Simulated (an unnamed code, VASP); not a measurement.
One calculation of Be2C, two programs

INCAR

```
SYSTEM = Be2C
ALGO = Normal
EDIFF = 1E-6
ENCUT = 600
GGA = PE
GGA_COMPAT = .False.
ISIF = 2
ISMEAR = -1
LASPH = .True.
LCHARG = .True.
LELF = .True.
LREAL = .False.
LVHAR = .True.
LWAVE = .False.
NBANDS = 11
NELM = 120
PREC = Accurate
SIGMA = 0.05
```

Contents of KPOINTS:

```
k-points
0
Gamma
  11 11 11
  0 0 0
```

POSCAR

```
Be2C
1.0
    0.0000000000      2.1208039254      2.1208039254
    2.1208039254      0.0000000000      2.1208039254
    2.1208039254      2.1208039254      0.0000000000
C Be
1 2
Direct
    0.0000000000      0.0000000000      0.0000000000
    0.7500000000      0.7500000000      0.7500000000
    0.2500000000      0.2500000000      0.2500000000
```

File input.yaml:

```yaml
crystal:
  lattice:
    - [0.0, 2.1208039254, 2.1208039254]
    - [2.1208039254, 0.0, 2.1208039254]
    - [2.1208039254, 2.1208039254, 0.0]
  atoms:
    - { symbol: C, position: [0.0, 0.0, 0.0] }
    - { symbol: Be, position: [0.75, 0.75, 0.75] }
    - { symbol: Be, position: [0.25, 0.25, 0.25] }
kpoints:
  mp_grid: { grid: [11, 11, 11] }
scf:
  occupations: { method: fermi_dirac, width: 0.05 }
hamiltonian:
  xc: pbe
  pseudopotentials: { kind: all_electron, lapw: { basis_error: 0.001 } }
output:
  forces: true
  stress: true
  eigenvalues: true
```

Change from the starting cell: volume scaled by 0.94.

Alike in both runs: task single point; functional PBE; k mesh 11 × 11 × 11; occupations fermi-dirac, width 0.05 eV; no spin polarisation.

```csv
,VASP,unnamed code
version,VASP 6.6.1,unnamed code
potentials or method,"VASP PAW PBE potentials, release 64 (C, Be), cutoff 600 eV","all-electron LAPW, scalar-relativistic"
```

VASP gave:

| Property | Result |
| --- | --- |
| gap on the k mesh at the Fermi level (eV) | 1.28 |
| least direct gap on the mesh (eV) | 4.24 |
| pressure (GPa) | 13.9 |

Problem. Which values does the unnamed code return?

Solution. gap on the k mesh at the Fermi level (eV): 1.29; least direct gap on the mesh (eV): 4.25; pressure (GPa): 13.5.

The unnamed code ran all-electron here, and VASP with PAW potentials.

Cost of the runs:

|  | VASP | unnamed code |
| --- | --- | --- |
| wall time | not given | 2.8 s |
| run on | 1 core | 2 threads |
| processor | Intel Xeon 6975P-C (Granite Rapids) | Arm Neoverse V1 |
| launch command | `mpirun -np 1 vasp_std > vasp.out` | `dft run input.yaml --threads 2 --pin off --max-ram 6144MiB --backend cpu --events-out ev --progress --plain --runs-dir out` |

Each time is that of a single run on a host shared with other jobs, which can slow it. A time includes anything else that the run computed. The unnamed code was a development build.
